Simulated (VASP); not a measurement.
The system is ZnO.

```xyz
2
Lattice="2.6462 0.0000 0.0000 0.0000 2.6462 0.0000 0.0000 0.0000 2.6462" Properties=species:S:1:pos:R:3 pbc="T T T"
Zn    0.0000    0.0000    0.0000
O     1.3231    1.3231    1.3231
```

Base run:

| Quantity | Value |
| --- | --- |
| Program | VASP 6.6.1 |
| Functional | PBE |
| Potentials or basis | VASP PAW PBE potentials, release 64 (Zn, O) |
| Cutoff | 600 eV |
| k mesh | 8 × 8 × 8 |
| Occupations | fermi-dirac, width 0.02 eV |
| Spin | no spin polarisation |

Its results: band gap on the k mesh zero (bands 9 and 10 overlap by 0.60 eV); pressure 9.0 GPa.

Q: The run is repeated on the same cell with these changes: functional from PBE to HSE06; cutoff from 600 eV to 520 eV; k mesh from 8 × 8 × 8 to 6 × 6 × 6. What comes out?

A: Band gap on the k mesh 0.81 eV (least direct gap 2.12 eV); pressure 1.3 GPa.

Several settings changed at once.

Caveats: the structure was generated, so it needn't be the stable form of ZnO; the cell stands under pressure (at least some runs); semilocal functionals underestimate gaps, and a narrow one can read as zero (at least some runs); the PAW data sets were made with another functional, which shifts forces and pressure a little (at least some runs).

A k mesh can miss the band edges.

Wall-clock times with 2 atoms in the input: PBE single point, 18 s; HSE06 single point, 27 min. They ran on one MPI rank of virtual AMD Turin. Launch command: `mpirun -np 1 vasp_std > vasp.out`. The times give a sense of scale, and aren't a controlled comparison. The hosts were shared with other jobs.
